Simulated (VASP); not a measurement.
# SiC5 (F-43m) in VASP: a series of runs

Runs on SiC5. Level: PBE. Tasks: single point.

Everything below comes from runs of VASP 6.6.1. Logs are shortened: lines on timing, memory, paths and dates and some standing lists are left out, and cuts for length are marked.

**1. The cell of the first run**

Symmetry: F-43m, No. 216, cubic system. The conventional cell has a = 6.125 Å, b = 6.125 Å, c = 6.125 Å, α = 90.00°, β = 90.00°, γ = 90.00°. Si (site symmetry -43m) has 16 C at 2.63 to 2.65 Å within 3.5 Å. Within 3.3 Å of C (site symmetry -43m) lie 12 C at 2.50 Å and 4 Si at 2.65 Å. Within 2.1 Å of C (site symmetry 3m) lie 3 C at 1.57 Å.

The cell was generated, and may not be a known phase.

**2. Single point, PBE**

Input file INCAR:

```
SYSTEM = SiC5
ALGO     = Normal         ! electronic algorithm
EDIFF    = 1E-6           ! SCF threshold, eV
ENCUT    = 600            ! plane-wave cutoff, eV
GGA      = PE             ! functional
GGA_COMPAT= .FALSE.      
ISIF     = 2              ! what is computed and relaxed
ISMEAR   = 0              ! smearing method
LASPH    = .TRUE.         ! aspherical terms in the spheres
LCHARG   = .FALSE.        ! write CHGCAR
LREAL    = .FALSE.        ! projectors in reciprocal space
LWAVE    = .FALSE.        ! write WAVECAR
NBANDS   = 21             ! bands
NELM     = 120            ! most SCF steps
PREC     = Accurate       ! precision mode
SIGMA    = 0.2            ! smearing width, eV
```

Input file KPOINTS:

```
k-points
0
G
  4 4 4
  0 0 0
```

Input file POSCAR:

```
SiC5
1.0
    0.0000000000      3.0622899003      3.0622899003
    3.0622899003      0.0000000000      3.0622899003
    3.0622899003      3.0622899003      0.0000000000
Si C
1 5
Direct
    0.0000000000      0.0000000000      0.0000000000
    0.2500000000      0.2500000000      0.2500000000
    0.2282486495      0.5905837835      0.5905837835
    0.5905837835      0.5905837835      0.5905837835
    0.5905837835      0.2282486495      0.5905837835
    0.5905837835      0.5905837835      0.2282486495
```

Potentials or basis: VASP PAW PBE potentials, release 64 (Si, C).

Launch:

```
$ cat potpaw_PBE.64/Si/POTCAR potpaw_PBE.64/C/POTCAR > POTCAR
$ mpirun -np 1 vasp_std > vasp.out
```

OUTCAR:

```text
SYSTEM = SiC5
   EDIFF = 1E-6
   ENCUT = 600
   GGA = PE
   ISIF = 2
   ISMEAR = 0
   LASPH = .TRUE.
   LREAL = .FALSE.
   NELM = 120
   PREC = Accurate

 ion  position               nearest neighbor table
   1  0.000  0.000  0.000-
   2  0.250  0.250  0.250-
   3  0.228  0.591  0.591-   4 1.57   5 1.57   6 1.57
   4  0.591  0.591  0.591-   3 1.57   5 1.57   6 1.57
   5  0.591  0.228  0.591-   3 1.57   4 1.57   6 1.57
   6  0.591  0.591  0.228-   3 1.57   4 1.57   5 1.57

  LATTYP: Found a face centered cubic cell.
 ALAT       =     6.1245798006

  Lattice vectors:

 A1 = (   0.0000000000,   3.0622899003,   3.0622899003)
 A2 = (   3.0622899003,   0.0000000000,   3.0622899003)
 A3 = (   3.0622899003,   3.0622899003,   0.0000000000)

Analysis of symmetry for initial positions (statically):
=====================================================================
 Subroutine PRICEL returns:
 Original cell was already a primitive cell.

 Routine SETGRP: Setting up the symmetry group for a
 face centered cubic supercell.

 Subroutine GETGRP returns: Found 24 space group operations
 (whereof 24 operations were pure point group operations)
 out of a pool of 48 trial point group operations.

The static configuration has the point symmetry T_d .

Analysis of symmetry for dynamics (positions and initial velocities):
=====================================================================
 Subroutine PRICEL returns:
 Original cell was already a primitive cell.

 Routine SETGRP: Setting up the symmetry group for a
 face centered cubic supercell.

 Subroutine GETGRP returns: Found 24 space group operations
 (whereof 24 operations were pure point group operations)
 out of a pool of 48 trial point group operations.

The dynamic configuration has the point symmetry T_d .

 Subroutine INISYM returns: Found 24 space group operations
 (whereof 24 operations are pure point group operations),
 and found     1 'primitive' translations

----------------------------------------------------------------------------------------

                                     Primitive cell

  volume of cell :      57.4340

[... 68 lines left out ...]
   NGXF,Y,Z  is equivalent  to a cutoff of  27.64, 27.64, 27.64 a.u.
 SYSTEM =  SiC5
   PREC   = accura    normal or accurate (medium, high low for compatibility)
   ISTART =      0    job   : 0-new  1-cont  2-samecut
   ICHARG =      2    charge: 1-file 2-atom 10-const
   ISPIN  =      1    spin polarized calculation?
   LNONCOLLINEAR =      F non collinear calculations
   LSORBIT =      F    spin-orbit coupling
   LASPH  =      T    aspherical Exc in radial PAW
   ENCUT  =  600.0 eV  44.10 Ry    6.64 a.u.   8.65  8.65  8.65*2*pi/ulx,y,z
   NELM   =    120;   NELMIN=  2; NELMDL= -5     # of ELM steps
   EDIFF  = 0.1E-05   stopping-criterion for ELM
   LREAL  =      F    real-space projection
[... 7 lines left out ...]
   TEBEG  =    0.0;   TEEND  =   0.0 temperature during run
   PSTRESS=    0.0 pullay stress
   NELECT =      24.0000    total number of electrons
   NUPDOWN=      -1.0000    fix difference up-down
   EMIN   =  10.00;   EMAX   =-10.00  energy-range for DOS
   EFERMI =   0.00;   METHOD = LEGACY
   ISMEAR =     0;   SIGMA  =   0.20  broadening in eV -4-tet -1-fermi 0-gaus
   EFERMI_NEDOS =   21; number of points for ismear=-14 and -15
   IALGO  =     38    algorithm
   IMIX   =      4    mixing-type and parameters
     AMIX     =   0.40;   BMIX     =  1.00
     AMIX_MAG =   1.60;   BMIX_MAG =  1.00
  volume/ion in A,a.u.               =       9.57        64.60
  Fermi-wavevector in a.u.,A,eV,Ry     =   1.223927  2.312887 20.381500  1.497998
  Thomas-Fermi vector in A             =   2.359020
   LORBIT       =      0    0 simple, 1 ext, 2 COOP (PROOUT), +10 PAW based schemes
   GGA     = PE    functional components
   LHFCALC =     F    Hartree Fock is set to
   AEXX    =    0.0000 exact exchange contribution
   IVDW    =     0    specifies the selected vdW correction
   LEPSILON=     F    determine dielectric tensor
   LRPA    =     F    only Hartree local field effects (RPA)
 non-spin polarized calculation
 Gauss-broadening in eV      SIGMA  =   0.20
  energy-cutoff  :      600.00
  volume of cell :       57.43
 maximum number of plane-waves:      1924
 NGX is ok and might be reduce to    36
   NGX = 17   NGY = 17   NGZ = 17

 number of electron      23.9999999 magnetization

 Free energy of the ion-electron system (eV)
  ---------------------------------------------------
  ext. energy  EPLUGINS =         0.00000000
  ---------------------------------------------------
  free energy    TOTEN  =       -32.03325486 eV

  energy without entropy =      -31.96788809  energy(sigma->0) =      -32.00057148

 E-fermi :   5.7070     XC(G=0): -11.3956

 val. band max:        5.6987108888   @ k =   0.5000   0.5000   0.0000
 cond. band min:       5.7127725309   @ k =   0.0000   0.0000   0.0000
 fundamental gap:      0.0140616421
 Fermi energy:         5.7069703075

 k-point     1 :       0.0000    0.0000    0.0000
  band No.  band energies     occupation
      1     -14.3823      2.00000
      2      -5.3391      2.00000
      3      -2.7965      2.00000
      4      -2.7965      2.00000
      5      -2.7965      2.00000
      6       0.1472      2.00000
[... 181 lines left out ...]
     20      12.6806      0.00000
     21      13.7958      0.00000

------------------------ aborting loop because EDIFF is reached ----------------------------------------

  FORCE on cell =-STRESS in cart. coord.  units (eV):
  Direction    XX          YY          ZZ          XY          YZ          ZX
  --------------------------------------------------------------------------------------
  -------------------------------------------------------------------------------------
  Total       -0.1048969     -0.1048969     -0.1048969      0.0000000     -0.0000000     -0.0000000
  in kB       -2.9262022     -2.9262022     -2.9262022      0.0000000     -0.0000000     -0.0000000
  external PRESSURE =      -2.9262022 kB  Pullay stress =       0.0000000 kB

 VOLUME and BASIS-vectors are now :
 -----------------------------------------------------------------------------
  energy-cutoff  :      600.00
  volume of cell :       57.43
      direct lattice vectors                 reciprocal lattice vectors
     0.000000000  3.062289900  3.062289900    -0.163276508  0.163276508  0.163276508
     3.062289900  0.000000000  3.062289900     0.163276508 -0.163276508  0.163276508
     3.062289900  3.062289900  0.000000000     0.163276508  0.163276508 -0.163276508

 POSITION                                       TOTAL-FORCE (eV/Angst)
 -----------------------------------------------------------------------------------
      0.00000      0.00000      0.00000         0.000000      0.000000      0.000000
      1.53114      1.53114      1.53114         0.000000      0.000000      0.000000
      3.61708      2.50750      2.50750         0.048968     -0.048968     -0.048968
      3.61708      3.61708      3.61708         0.048968      0.048968      0.048968
      2.50750      3.61708      2.50750        -0.048968      0.048968     -0.048968
      2.50750      2.50750      3.61708        -0.048968     -0.048968      0.048968
 -----------------------------------------------------------------------------------
    total drift:                               -0.000000     -0.000000      0.000000

  FREE ENERGIE OF THE ION-ELECTRON SYSTEM (eV)
  ---------------------------------------------------
  free  energy   TOTEN  =       -32.0332548625 eV

  energy  without entropy=      -31.9678880903  energy(sigma->0) =      -32.00057148
```

OSZICAR:

```text
N       E                     dE             d eps       ncg     rms          rms(c)
DAV:   1     0.611194059199E+02    0.61119E+02   -0.12575E+04   336   0.115E+03
DAV:   2    -0.293558713907E+02   -0.90475E+02   -0.85222E+02   415   0.193E+02
DAV:   3    -0.348833893538E+02   -0.55275E+01   -0.54478E+01   424   0.423E+01
DAV:   4    -0.349812712110E+02   -0.97882E-01   -0.97521E-01   449   0.568E+00
DAV:   5    -0.349822494857E+02   -0.97827E-03   -0.97814E-03   417   0.586E-01    0.933E+00
DAV:   6    -0.338045641113E+02    0.11777E+01   -0.36451E+01   419   0.184E+01    0.110E+01
DAV:   7    -0.322067315017E+02    0.15978E+01   -0.23985E+01   419   0.130E+01    0.362E+00
DAV:   8    -0.320378259832E+02    0.16891E+00   -0.11564E+00   371   0.417E+00    0.143E+00
DAV:   9    -0.320331647087E+02    0.46613E-02   -0.74288E-02   367   0.140E+00    0.610E-01
DAV:  10    -0.320341896116E+02   -0.10249E-02   -0.66421E-03   416   0.400E-01    0.223E-01
DAV:  11    -0.320332357354E+02    0.95388E-03   -0.42416E-03   381   0.210E-01    0.394E-02
DAV:  12    -0.320332707503E+02   -0.35015E-04   -0.39708E-04   359   0.945E-02    0.313E-02
DAV:  13    -0.320332550206E+02    0.15730E-04   -0.55692E-05   394   0.260E-02    0.101E-02
DAV:  14    -0.320332548625E+02    0.15805E-06   -0.49740E-06   346   0.122E-02
   1 F= -.32033255E+02 E0= -.32000571E+02  d E =-.653668E-01
```

stdout:

```text
POSCAR found type information on POSCAR SiC
 POSCAR found :  2 types and       6 ions
 scaLAPACK will be used
 LDA part: xc-table for (Slater+PW92), standard interpolation
 POSCAR, INCAR and KPOINTS ok, starting setup
 FFT: planning ... GRIDC
 FFT: planning ... GRID_SOFT
 FFT: planning ... GRID
 WAVECAR not read
 entering main loop
```

Run time: 17 s. Hardware: 1 thread of Intel Xeon 8481C, shared host; peak memory 0.19 GiB.

Results:

```yaml
Free_energy: -32.0333 eV
Pressure: -0.3 GPa
Largest_force: 0.085 eV/Å
Band_gap_on_the_k_mesh: zero (bands 12 and 13 overlap by 0.04 eV)
```

Forces on the atoms (eV/Å):
```
Si   0.000  0.000  0.000
C    0.000  0.000  0.000
C    0.049 -0.049 -0.049
C    0.049  0.049  0.049
C   -0.049  0.049 -0.049
C   -0.049 -0.049  0.049
```

Caveat: the k points lie up to 0.44 Å⁻¹ apart; semilocal functionals underestimate gaps, and a narrow one can read as zero.

**3. Single point, PBE**

Input file INCAR:

```
PREC = Accurate
ENCUT = 600
EDIFF = 1E-6
ISMEAR = 0
SIGMA = 0.2
LREAL = False
LASPH = True
NELM = 120
ALGO = Normal
ISIF = 2
LWAVE = False
LCHARG = False
GGA = PE
NBANDS = 21
GGA_COMPAT = False
```

Input file KPOINTS:

```
regular mesh
0
Gamma
  4 4 4
```

Input file POSCAR:

```
SiC5
1.0
    0.0000000000      3.0620505120      3.0620505120
    3.0620505120      0.0000000000      3.0620505120
    3.0620505120      3.0620505120      0.0000000000
Si C
1 5
Direct
    0.0000000000      0.0000000000      0.0000000000
    0.4094766700      0.7715699901      0.4094766700
    0.4094766700      0.4094766700      0.4094766700
    0.7500000000      0.7500000000      0.7500000000
    0.7715699901      0.4094766700      0.4094766700
    0.4094766700      0.4094766700      0.7715699901
```

Potentials or basis: VASP PAW PBE potentials, release 64 (Si, C).

Launch:

```
$ cat potpaw_PBE.64/Si/POTCAR potpaw_PBE.64/C/POTCAR > POTCAR
$ mpirun -np 1 vasp_std > vasp.out
```

Wall time 20 s (1 thread of Intel Xeon 8481C, shared host); peak memory 0.19 GiB.

It converged, with:

- Free energy: -32.0330 eV
- Pressure: -0.2 GPa
- Largest force: 0.119 eV/Å
- Band gap on the k mesh: zero (bands 12 and 13 overlap by 0.04 eV)

Forces on the atoms (eV/Å):
```
Si   0.000  0.000  0.000
C    0.068 -0.068  0.068
C   -0.068 -0.068 -0.068
C    0.000  0.000  0.000
C   -0.068  0.068  0.068
C    0.068  0.068 -0.068
```

Levels at points of the mesh, in eV from the Fermi level:
```tsv
k point	band 10	band 11	band 12	band 13	band 14	band 15
(0.00, 0.00, 0.00)	-2.14	-2.14	-0.60	0.01	0.01	0.01
(0.50, 0.00, 0.00)	-1.33	-0.47	-0.47	0.47	0.47	1.64
(0.50, 0.50, 0.00)	-0.46	-0.46	-0.01	-0.01	1.45	1.84
```

Caveat: the k points lie up to 0.44 Å⁻¹ apart; semilocal functionals underestimate gaps, and a narrow one can read as zero.
